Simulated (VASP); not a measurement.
# ZnCu2SnS4 (I-4) in VASP: further runs

Runs on ZnCu2SnS4. Level: r2SCAN. Tasks: single point.

All numbers are computed with VASP 6.6.1; they aren't measurements. Logs are shortened: lines on timing, memory, paths and dates and some standing lists are left out, and cuts for length are marked.

**1. The cell of the first run**

The structure is tetragonal, space group I-4 (No. 82). The conventional cell has a = 5.520 Å, b = 5.520 Å, c = 11.035 Å, α = 90.00°, β = 90.00°, γ = 90.00°. Within 3.1 Å of Cu (site symmetry -4) lie 4 S at 2.35 Å. Cu (site symmetry -4) has 4 S at 2.34 Å within 3.1 Å. Zn (site symmetry -4) has 4 S at 2.39 Å within 3.2 Å. Sn (site symmetry -4) has 4 S at 2.49 Å within 3.3 Å. Within 3.1 Å of S (site symmetry 1) lie 2 Cu at 2.34 to 2.35 Å and 1 Zn at 2.39 Å and 1 Sn at 2.49 Å.

**2. Single point, r2SCAN (21.02 Å³/atom)**

The input, POSCAR:

```
ZnCu2SnS4
1.0
   -2.7600744841      2.7600744841      5.5174208131
    2.7600744841     -2.7600744841      5.5174208131
    2.7600744841      2.7600744841     -5.5174208131
Cu Zn Sn S
2 1 1 4
Direct
    0.0000000000      0.0000000000      0.0000000000
    0.7500000000      0.2500000000      0.5000000000
    0.2500000000      0.7500000000      0.5000000000
    0.5000000000      0.5000000000      0.0000000000
    0.1065752453      0.6286969754      0.9935355563
    0.3713030246      0.3648385809      0.4778782699
    0.6351614191      0.1130396890      0.0064644437
    0.8869603110      0.8934247547      0.5221217301
```

The input, INCAR.step1:

```
ALGO     = Normal         # electronic algorithm
EDIFF    = 1E-4           # SCF threshold, eV
ENCUT    = 520            # plane-wave cutoff, eV
GGA      = PE             # functional
ISMEAR   = 0              # smearing method
LASPH    = True           # aspherical terms in the spheres
LCHARG   = False          # write CHGCAR
LREAL    = False          # projectors in reciprocal space
LWAVE    = True           # write WAVECAR
NBANDS   = 46             # bands
NELM     = 100            # most SCF steps
PREC     = Accurate       # precision mode
SIGMA    = 0.01           # smearing width, eV
```

The input, INCAR.step2:

```
ALGO     = Normal         # electronic algorithm
EDIFF    = 1E-7           # SCF threshold, eV
ENCUT    = 520            # plane-wave cutoff, eV
ISIF     = 2              # what is computed and relaxed
ISMEAR   = 0              # smearing method
ISTART   = 1            
LASPH    = True           # aspherical terms in the spheres
LCHARG   = False          # write CHGCAR
LMIXTAU  = True         
LREAL    = False          # projectors in reciprocal space
LWAVE    = False          # write WAVECAR
METAGGA  = R2SCAN         # meta-GGA
NBANDS   = 46             # bands
NELM     = 100            # most SCF steps
PREC     = Accurate       # precision mode
SIGMA    = 0.01           # smearing width, eV
```

The input, KPOINTS:

```
k-points
0
Gamma
  6 6 6
```

Potentials or basis: VASP PAW PBE potentials, release 64 (Cu, Zn, Sn_d, S).

Command:

```
$ cat potpaw_PBE.64/Cu/POTCAR potpaw_PBE.64/Zn/POTCAR potpaw_PBE.64/Sn_d/POTCAR potpaw_PBE.64/S/POTCAR > POTCAR
$ cp INCAR.step1 INCAR
$ mpirun -np 1 vasp_std > vasp.out
$ cp INCAR.step2 INCAR
$ mpirun -np 1 vasp_std > vasp.out
```

OUTCAR:

```text
EDIFF = 1E-7
   ENCUT = 520
   ISIF = 2
   ISMEAR = 0
   ISTART = 1
   LASPH = True
   LREAL = False
   METAGGA = R2SCAN
   NELM = 100
   PREC = Accurate

 ion  position               nearest neighbor table
   1  0.000  0.000  0.000-   7 2.35   6 2.35   5 2.35   8 2.35
   2  0.750  0.250  0.500-   6 2.34   5 2.34   8 2.34   7 2.34
   3  0.250  0.750  0.500-   8 2.39   5 2.39   7 2.39   6 2.39
   4  0.500  0.500  0.000-   6 2.49   7 2.49   8 2.49   5 2.49
   5  0.107  0.629  0.994-   2 2.34   1 2.35   3 2.39   4 2.49
   6  0.371  0.365  0.478-   2 2.34   1 2.35   3 2.39   4 2.49
   7  0.635  0.113  0.006-   2 2.34   1 2.35   3 2.39   4 2.49
   8  0.887  0.893  0.522-   2 2.34   1 2.35   3 2.39   4 2.49

  LATTYP: Found a body centered tetragonal cell.
 ALAT       =     5.5201489682
 C/A-ratio  =     1.9990115647

  Lattice vectors:

 A1 = (  -2.7600744841,   2.7600744841,   5.5174208131)
 A2 = (   2.7600744841,  -2.7600744841,   5.5174208131)
 A3 = (   2.7600744841,   2.7600744841,  -5.5174208131)

Analysis of symmetry for initial positions (statically):
=====================================================================
 Subroutine PRICEL returns:
 Original cell was already a primitive cell.

 Routine SETGRP: Setting up the symmetry group for a
 body centered tetragonal supercell.

 Subroutine GETGRP returns: Found  4 space group operations
 (whereof  4 operations were pure point group operations)
 out of a pool of 16 trial point group operations.

The static configuration has the point symmetry S_4 .

Analysis of symmetry for dynamics (positions and initial velocities):
=====================================================================
 Subroutine PRICEL returns:
 Original cell was already a primitive cell.

 Routine SETGRP: Setting up the symmetry group for a
 body centered tetragonal supercell.

 Subroutine GETGRP returns: Found  4 space group operations
 (whereof  4 operations were pure point group operations)
 out of a pool of 16 trial point group operations.

The dynamic configuration has the point symmetry S_4 .

 Subroutine INISYM returns: Found  4 space group operations
 (whereof  4 operations are pure point group operations),
 and found     1 'primitive' translations

----------------------------------------------------------------------------------------

                                     Primitive cell

  volume of cell :     168.1271

  direct lattice vectors                    reciprocal lattice vectors
    -2.760074484  2.760074484  5.517420813     0.000000000  0.181154531  0.090622053
     2.760074484 -2.760074484  5.517420813     0.181154531  0.000000000  0.090622053
     2.760074484  2.760074484 -5.517420813     0.181154531  0.181154531  0.000000000

  length of vectors
     6.758546792  6.758546792  6.758546792     0.202556957  0.202556957  0.256191195

  position of ions in fractional coordinates (direct lattice)
     0.000000000  0.000000000  0.000000000
     0.750000000  0.250000000  0.500000000
     0.250000000  0.750000000  0.500000000
     0.500000000  0.500000000  0.000000000
     0.106575245  0.628696975  0.993535556
     0.371303025  0.364838581  0.477878270
     0.635161419  0.113039689  0.006464444
     0.886960311  0.893424755  0.522121730

  ion indices of the primitive-cell ions
   primitive index   ion index
                 1           1
                 2           2
                 3           3
                 4           4
                 5           5
                 6           6
                 7           7
                 8           8

----------------------------------------------------------------------------------------

 KPOINTS: k-points

Automatic generation of k-mesh.
 Grid dimensions read from file:
 generate k-points for:    6    6    6

 Generating k-lattice:

  Cartesian coordinates                     Fractional coordinates (reciprocal lattice)
     0.000000000  0.030192422  0.015103675     0.166666667  0.000000000  0.000000000
     0.030192422  0.000000000  0.015103675     0.000000000  0.166666667  0.000000000
     0.030192422  0.030192422  0.000000000     0.000000000  0.000000000  0.166666667

  Length of vectors
     0.033759493  0.033759493  0.042698533

  Shift w.r.t. Gamma in fractional coordinates (k-lattice)
     0.000000000  0.000000000  0.000000000

 Subroutine IBZKPT returns following result:
 ===========================================

 Found     36 irreducible k-points:

 Following reciprocal coordinates:
            Coordinates               Weight
  0.000000  0.000000  0.000000      1.000000
  0.166667 -0.000000  0.000000      8.000000
  0.333333 -0.000000  0.000000      8.000000
  0.500000 -0.000000  0.000000      4.000000
  0.166667  0.166667  0.000000      8.000000
  0.333333  0.166667  0.000000      8.000000
[... 16 lines left out ...]
  0.333333 -0.333333  0.166667      4.000000
 -0.166667  0.333333  0.166667      8.000000
 [... further k-points ...]
   k-points           NKPTS =     36   k-points in BZ     NKDIM =     36   number of bands    NBANDS=     46
   number of dos      NEDOS =    301   number of ions     NIONS =      8
   total plane-waves  NPLWV = 125000
   dimension x,y,z NGX =    50 NGY =   50 NGZ =   50
   dimension x,y,z NGXF=   100 NGYF=  100 NGZF=  100
   ions per type =               2   1   1   4
   NGX,Y,Z   is equivalent  to a cutoff of  12.30, 12.30, 12.30 a.u.
   NGXF,Y,Z  is equivalent  to a cutoff of  24.60, 24.60, 24.60 a.u.
 SYSTEM =  unknown system
   PREC   = accura    normal or accurate (medium, high low for compatibility)
   ISTART =      1    job   : 0-new  1-cont  2-samecut
   ICHARG =      0    charge: 1-file 2-atom 10-const
   ISPIN  =      1    spin polarized calculation?
   LNONCOLLINEAR =      F non collinear calculations
   LSORBIT =      F    spin-orbit coupling
   LASPH  =      T    aspherical Exc in radial PAW
   ENCUT  =  520.0 eV  38.22 Ry    6.18 a.u.  12.57 12.57 12.57*2*pi/ulx,y,z
   NELM   =    100;   NELMIN=  2; NELMDL=  0     # of ELM steps
   EDIFF  = 0.1E-06   stopping-criterion for ELM
   LREAL  =      F    real-space projection
   EDIFFG = 0.1E-05   stopping-criterion for IOM
   NSW    =      0    number of steps for IOM
   IBRION =     -1    ionic relax: 0-MD 1-quasi-New 2-CG
   NFREE  =      0    steps in history (QN), initial steepest desc. (CG)
   ISIF   =      2    stress and relaxation
   ISYM   =      2    0-nonsym 1-usesym 2-fastsym
   POTIM  = 0.5000    time-step for ionic-motion
   TEBEG  =    0.0;   TEEND  =   0.0 temperature during run
   PSTRESS=    0.0 pullay stress
   NELECT =      72.0000    total number of electrons
   NUPDOWN=      -1.0000    fix difference up-down
   EMIN   =  10.00;   EMAX   =-10.00  energy-range for DOS
   EFERMI =   0.00;   METHOD = LEGACY
   ISMEAR =     0;   SIGMA  =   0.01  broadening in eV -4-tet -1-fermi 0-gaus
   EFERMI_NEDOS =   21; number of points for ismear=-14 and -15
   IALGO  =     38    algorithm
   IMIX   =      4    mixing-type and parameters
     AMIX     =   0.40;   BMIX     =  1.00
     AMIX_MAG =   1.60;   BMIX_MAG =  1.00
  volume/ion in A,a.u.               =      21.02       141.82
  Fermi-wavevector in a.u.,A,eV,Ry     =   1.233975  2.331875 20.717520  1.522695
  Thomas-Fermi vector in A             =   2.368684
   LORBIT       =      0    0 simple, 1 ext, 2 COOP (PROOUT), +10 PAW based schemes
   METAGGA = R2SCAN    functional components
   LHFCALC =     F    Hartree Fock is set to
   AEXX    =    0.0000 exact exchange contribution
   IVDW    =     0    specifies the selected vdW correction
   LEPSILON=     F    determine dielectric tensor
   LRPA    =     F    only Hartree local field effects (RPA)
 non-spin polarized calculation
 Gauss-broadening in eV      SIGMA  =   0.01
  energy-cutoff  :      520.00
  volume of cell :      168.13
 maximum number of plane-waves:      4566
   NGX = 25   NGY = 25   NGZ = 25

 number of electron      72.0000032 magnetization

 Free energy of the ion-electron system (eV)
  ---------------------------------------------------
  ext. energy  EPLUGINS =         0.00000000
  ---------------------------------------------------
  free energy    TOTEN  =       -91.82551495 eV

  energy without entropy =      -91.82551495  energy(sigma->0) =      -91.82551495

 E-fermi :   4.3531     XC(G=0): -10.1818

 val. band max:        4.2531045160   @ k =   0.0000   0.0000   0.0000
 cond. band min:       4.5278117753   @ k =   0.0000   0.0000   0.0000
 fundamental gap:      0.2747072592
 Fermi energy:         4.3530512112

 k-point     1 :       0.0000    0.0000    0.0000
  band No.  band energies     occupation
      1     -18.7490      2.00000
      2     -18.7447      2.00000
      3     -18.7447      2.00000
      4     -18.6654      2.00000
      5     -18.6596      2.00000
      6     -10.6237      2.00000
[... 38 lines left out ...]
     45       9.8342      0.00000
     46      10.1659      0.00000

 k-point     2 :       0.1667   -0.0000    0.0000
  band No.  band energies     occupation
      1     -18.7491      2.00000
      2     -18.7448      2.00000
      3     -18.7447      2.00000
      4     -18.6653      2.00000
      5     -18.6596      2.00000
      6     -10.5360      2.00000
[... 38 lines left out ...]
     45       9.9266      0.00000
     46      10.1824      0.00000

 k-point     3 :       0.3333   -0.0000    0.0000
  band No.  band energies     occupation
      1     -18.7493      2.00000
      2     -18.7449      2.00000
      3     -18.7446      2.00000
      4     -18.6651      2.00000
      5     -18.6594      2.00000
      6     -10.2984      2.00000
[... 38 lines left out ...]
     45      10.2949      0.00000
     46      10.4975      0.00000

 k-point     4 :       0.5000   -0.0000    0.0000
  band No.  band energies     occupation
      1     -18.7493      2.00000
      2     -18.7450      2.00000
      3     -18.7446      2.00000
      4     -18.6650      2.00000
      5     -18.6594      2.00000
      6     -10.0732      2.00000
[... 920 lines left out ...]
     45      10.3932      0.00000
     46      10.6167      0.00000

 k-point    23 :       0.3333   -0.3333    0.1667
  band No.  band energies     occupation
      1     -18.7495      2.00000
      2     -18.7451      2.00000
      3     -18.7447      2.00000
      4     -18.6648      2.00000
      5     -18.6594      2.00000
      6     -10.0557      2.00000
[... 38 lines left out ...]
     45      10.5619      0.00000
     46      10.7470      0.00000

 k-point    24 :      -0.1667    0.3333    0.1667
  band No.  band energies     occupation
      1     -18.7493      2.00000
      2     -18.7450      2.00000
      3     -18.7446      2.00000
      4     -18.6650      2.00000
      5     -18.6594      2.00000
      6     -10.0891      2.00000
[... 38 lines left out ...]
     45      10.4015      0.00000
     46      10.7110      0.00000

 [... further k-points ...]

------------------------ aborting loop because EDIFF is reached ----------------------------------------

  FORCE on cell =-STRESS in cart. coord.  units (eV):
  Direction    XX          YY          ZZ          XY          YZ          ZX
  --------------------------------------------------------------------------------------
  -------------------------------------------------------------------------------------
  Total       -4.2665005     -4.2665005     -4.2650426     -0.0000130      0.0000000     -0.0000000
  in kB      -40.6578757    -40.6578757    -40.6439824     -0.0001240      0.0000000     -0.0000000
  external PRESSURE =     -40.6532446 kB  Pullay stress =       0.0000000 kB

 VOLUME and BASIS-vectors are now :
 -----------------------------------------------------------------------------
  energy-cutoff  :      520.00
  volume of cell :      168.13
      direct lattice vectors                 reciprocal lattice vectors
    -2.760074484  2.760074484  5.517420813     0.000000000  0.181154531  0.090622053
     2.760074484 -2.760074484  5.517420813     0.181154531  0.000000000  0.090622053
     2.760074484  2.760074484 -5.517420813     0.181154531  0.181154531  0.000000000

 POSITION                                       TOTAL-FORCE (eV/Angst)
 -----------------------------------------------------------------------------------
      0.00000      0.00000      0.00000        -0.000000      0.000000     -0.000000
      0.00000      2.76007      2.75871        -0.000000      0.000000     -0.000000
      2.76007      0.00000      2.75871        -0.000000     -0.000000     -0.000000
      0.00000      0.00000      5.51742        -0.000000      0.000000     -0.000000
      4.18333      1.30114     -1.42495        -0.078267      0.110500      0.074071
      1.30114      1.33682      1.42495         0.110500      0.078267     -0.074071
     -1.42325      1.45894      4.09247         0.078267     -0.110500      0.074071
      1.45894      1.42325      6.94237        -0.110500     -0.078267     -0.074071
 -----------------------------------------------------------------------------------
    total drift:                                0.000194      0.000197     -0.000416

  FREE ENERGIE OF THE ION-ELECTRON SYSTEM (eV)
  ---------------------------------------------------
  free  energy   TOTEN  =       -91.8255149482 eV

  energy  without entropy=      -91.8255149482  energy(sigma->0) =      -91.82551495
```

Wall time 30 min (1 thread of Intel Xeon Platinum 8488C (Sapphire Rapids), shared host); peak memory 0.55 GiB.

Results:

* Free energy: -91.8255 eV
* Pressure: -4.1 GPa
* Largest force: 0.154 eV/Å
* Band gap on the k mesh: 0.27 eV

Forces in eV/Å, atoms in the order of the input:
```
Cu   0.000  0.000  0.000
Cu   0.000  0.000  0.000
Zn   0.000  0.000  0.000
Sn   0.000  0.000  0.000
S   -0.078  0.111  0.074
S    0.111  0.078 -0.074
S    0.078 -0.111  0.074
S   -0.111 -0.078 -0.074
```

Caveat: the cell stands under tension; semilocal functionals underestimate gaps, and a narrow one can read as zero; the PAW data sets were made with another functional, which shifts forces and pressure a little; spin-orbit coupling is left out, which moves the levels of the heavy elements. A k mesh can miss the band edges.

**3. Single point, r2SCAN**

This run uses another cell than the first one, of 19.83 Å³/atom.

POSCAR, as its differences from that of step 2:

```diff
@@ -2,5 +2,5 @@
 1.0
-   -2.7600744841      2.7600744841      5.5174208131
-    2.7600744841     -2.7600744841      5.5174208131
-    2.7600744841      2.7600744841     -5.5174208131
+   -2.7069829090      2.7069829090      5.4112901405
+    2.7069829090     -2.7069829090      5.4112901405
+    2.7069829090      2.7069829090     -5.4112901405
 Cu Zn Sn S
```

The input, INCAR.step1:

```
PREC = Accurate ; ENCUT = 520
ISMEAR = 0 ; SIGMA = 0.01
LREAL = F ; LASPH = T
NELM = 60 ; NBANDS = 46
GGA = PE ; ALGO = Normal
EDIFF = 1E-4 ; LWAVE = T
LCHARG = F
```

The input, INCAR.step2:

```
PREC = Accurate ; ENCUT = 520
EDIFF = 1E-7 ; ISMEAR = 0
SIGMA = 0.01 ; LREAL = F
LASPH = T ; NELM = 60
ALGO = Normal ; ISIF = 2
LWAVE = F ; LCHARG = F
METAGGA = R2SCAN ; LMIXTAU = T
NBANDS = 46 ; ISTART = 1
```

The input, KPOINTS:

```
regular mesh
0
Gamma
  6 6 6
```

Potentials or basis: VASP PAW PBE potentials, release 64 (Cu, Zn, Sn_d, S).

Command:

```
$ cat potpaw_PBE.64/Cu/POTCAR potpaw_PBE.64/Zn/POTCAR potpaw_PBE.64/Sn_d/POTCAR potpaw_PBE.64/S/POTCAR > POTCAR
$ cp INCAR.step1 INCAR
$ mpirun -np 1 vasp_std > vasp.out
$ cp INCAR.step2 INCAR
$ mpirun -np 1 vasp_std > vasp.out
```

It took 36 min on 1 thread of Intel Xeon 8259CL, shared host; peak memory 0.56 GiB.

Results (log left out):

* Free energy: -91.9507 eV
* Pressure: 0.0 GPa
* Largest force: 0.018 eV/Å
* Band gap on the k mesh: 0.50 eV

Forces in eV/Å, atoms in the order of the input:
```
Cu   0.000  0.000  0.000
Cu   0.000  0.000  0.000
Zn   0.000  0.000  0.000
Sn   0.000  0.000  0.000
S   -0.009  0.012  0.010
S    0.012  0.009 -0.010
S    0.009 -0.012  0.010
S   -0.012 -0.009 -0.010
```

Levels at points of the mesh, in eV from the valence-band top:
| k point | band 32 | band 33 | band 34 | band 35 | band 36 | band 37 | band 38 | band 39 | band 40 | band 41 |
| --- | --- | --- | --- | --- | --- | --- | --- | --- | --- | --- |
| (0.00, 0.00, 0.00) | -1.65 | -1.47 | -0.07 | -0.07 | 0.00 | 0.50 | 2.16 | 3.08 | 3.96 | 3.96 |
| (0.50, 0.00, 0.00) | -1.29 | -1.18 | -1.13 | -1.03 | -0.51 | 1.85 | 3.37 | 3.58 | 4.39 | 4.62 |
| (0.50, 0.50, 0.00) | -1.30 | -0.81 | -0.72 | -0.52 | -0.42 | 0.87 | 2.66 | 3.43 | 4.34 | 4.73 |
| (0.50, 0.50, 0.50) | -1.17 | -1.17 | -1.09 | -0.88 | -0.88 | 1.49 | 2.20 | 2.20 | 2.58 | 3.54 |

Caveat: semilocal functionals underestimate gaps, and a narrow one can read as zero; the PAW data sets were made with another functional, which shifts forces and pressure a little; spin-orbit coupling is left out, which moves the levels of the heavy elements. A k mesh can miss the band edges.
